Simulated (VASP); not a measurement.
Here is a VASP 6.6.1 calculation.

The input INCAR:

```
SYSTEM = I
ALGO = Normal ; EDIFF = 1E-6
ENCUT = 500 ; GGA = PE
GGA_COMPAT = .FALSE. ; ISIF = 2
ISMEAR = -1 ; LASPH = .TRUE.
LCHARG = .FALSE. ; LREAL = .FALSE.
LWAVE = .FALSE. ; NBANDS = 10
NELM = 120 ; PREC = Accurate
SIGMA = 0.08
```

File KPOINTS:

```
k-points
0
G
  13 13 13
  0 0 0
```

Contents of POSCAR:

```
I
1.0
    3.0557851042      0.0000000000      0.0000000000
    0.0000000000      3.0557851042      0.0000000000
    0.0000000000      0.0000000000      3.0557851042
I
1
Direct
    0.0000000000      0.0000000000      0.0000000000
```

Potentials or basis: VASP PAW PBE potentials, release 64 (I).

Launch:

```console
$ cat potpaw_PBE.64/I/POTCAR > POTCAR
$ mpirun -np 1 vasp_std > vasp.out
```

(1) What does it give for the band gap on the k mesh?

(2) Estimate the pressure.

Answers

(1) zero (an odd number of electrons rules out a gap without spin polarisation).

(2) 23.0 GPa.

Caveat: the cell stands under pressure; spin-orbit coupling is left out, which moves the levels of the heavy elements; an odd number of electrons without spin polarisation forces a metal; a magnetic or distorted state may lie lower.

The PBE single point behind this needed 12 s on one MPI rank of Intel Xeon 8481C. The host was shared, so the time is rough.
